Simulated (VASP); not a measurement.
Set up this calculation in VASP 6.6.1, as the native input.

- Task: relaxation of cell and atoms
- Functional: r2SCAN
- Potentials or basis: VASP PAW PBE potentials, release 64 (Al, N)
- Cutoff: 600 eV
- k mesh: 12 × 12 × 6
- Occupations: fermi-dirac, width 0.02 eV
- Spin: no spin polarisation
- Dipole correction: no
- Further INCAR settings: ALGO = Normal; EDIFF = 1e-06; IBRION = 2; EDIFFG = -0.005; NSW = 80; ISIF = 3

Crystal: AlN.

```
CELL_PARAMETERS angstrom
2.85572 0.00000 0.00000
-1.42786 2.47313 0.00000
0.00000 0.00000 4.88310
ATOMIC_POSITIONS crystal
Al 0.00000 0.00000 0.00000
Al 0.00000 0.00000 0.50000
N 0.33333 0.66667 0.25000
N 0.66667 0.33333 0.75000
```

One way to write it, as run:

POSCAR

```
AlN
1.0
    2.8557215705      0.0000000000      0.0000000000
   -1.4278607853      2.4731274262      0.0000000000
    0.0000000000      0.0000000000      4.8831001135
Al N
2 2
Direct
    0.0000000000      0.0000000000      0.0000000000
    0.0000000000      0.0000000000      0.5000000000
    0.3333333333      0.6666666667      0.2500000000
    0.6666666667      0.3333333333      0.7500000000
```

INCAR.step1

```
  PREC = Accurate
  ENCUT = 600
  ISMEAR = -1
  SIGMA = 0.02
  LREAL = F
  LASPH = T
  NELM = 100
  GGA = PE
  ALGO = Normal
  EDIFF = 1E-4
  LWAVE = T
  LCHARG = F
```

INCAR.step2

```
  PREC = Accurate
  ENCUT = 600
  EDIFF = 1E-6
  ISMEAR = -1
  SIGMA = 0.02
  LREAL = F
  LASPH = T
  NELM = 100
  ALGO = Normal
  ISIF = 3
  LWAVE = F
  LCHARG = F
  METAGGA = R2SCAN
  LMIXTAU = T
  IBRION = 2
  NSW = 80
  EDIFFG = -0.005
  ISTART = 1
```

KPOINTS

```
regular mesh
0
Gamma
  12 12 6
```

Potentials or basis: VASP PAW PBE potentials, release 64 (Al, N).

Run with:

```bash
$ cat potpaw_PBE.64/Al/POTCAR potpaw_PBE.64/N/POTCAR > POTCAR
$ cp INCAR.step1 INCAR
$ mpirun -np 1 vasp_std > vasp.out
$ cp INCAR.step2 INCAR
$ mpirun -np 1 vasp_std > vasp.out
```

It gave:

| Property | Result |
| --- | --- |
| Relaxed volume | 8.39 Å³/atom |
| Relaxed cell | a = 2.830 Å, b = 2.830 Å, c = 4.837 Å, α = 90.00°, β = 90.00°, γ = 120.00° |
| Space group after relaxing (to 0.1 Å) | P6_3/mmc (No. 194) |
| Energy gained by relaxing | 5.2 meV/atom |
| Ionic steps | 8 |
| Pressure after relaxing | 0.0 GPa |
| Band gap on the k mesh | 5.71 eV (least direct gap 6.00 eV) |

Caveat: the PAW data sets were made with another functional, which shifts forces and pressure a little.

Run time: 4.4 min on 1 thread of Intel(R) Xeon(R) 6975P-C (Granite Rapids) (shared host), peak memory 0.19 GiB.
